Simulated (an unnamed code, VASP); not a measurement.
## Two plane-wave programs on Te3W

```
Te W
1.0
     0.00000    3.57563    3.57563
     3.57563    0.00000    3.57563
     3.57563    3.57563    0.00000
Te W
3 1
Direct
  0.50000 0.50000 0.50000
  0.25000 0.25000 0.25000
  0.75000 0.75000 0.75000
  0.00000 0.00000 0.00000
```

Alike in both runs: functional PBE; k mesh 12 × 12 × 12; occupations gaussian, width 0.1 eV; no spin polarisation.

The unnamed code relaxed the structure, and its values are those at the end. VASP's run is a single point on that final structure, the one shown.

|  | VASP | unnamed code |
| --- | --- | --- |
| version | VASP 6.6.1 | unnamed code |
| potentials or method | VASP PAW PBE potentials, release 64 (Te, W_sv) | scalar-relativistic, plane waves, PAW |
| plane-wave cutoff (eV) | 500 | 420 |
| valence electrons in the cell | 32 | 62 |

The unnamed code gave:

| Property | Result |
| --- | --- |
| gap on the k mesh at the Fermi level (eV) | none |
| pressure (GPa) | 0.0 |

Task: What did VASP give for the same quantities?

Result: gap on the k mesh at the Fermi level (eV): none; pressure (GPa): -0.1.

A gap of «none» marks a metal or a gap that the smearing closes. The functional is the same, so the differences come from potentials, cutoffs and numerics. VASP's potentials hold 32 valence electrons a cell and the unnamed code's 62, so a difference there can come from the potentials and not from the codes.

Spin-orbit coupling is off throughout.

How long it took:

|  | unnamed code | VASP |
| --- | --- | --- |
| wall time | 55 s | not given |
| run on | 1 thread | 1 core |
| processor | Arm Neoverse V2 | Intel Xeon 6975P-C (Granite Rapids) |
| launch command | `dft run input.yaml --threads 1 --pin off --max-ram 2560MiB --backend cpu --events-out ev --progress --plain --runs-dir out` | `mpirun -np 1 vasp_std > vasp.out` |

Each time is that of a single run on a shared host, so it is rough. The unnamed code's time covers its whole relaxation, of 4 steps. The unnamed code was a development build. These times show the scale of the cost.
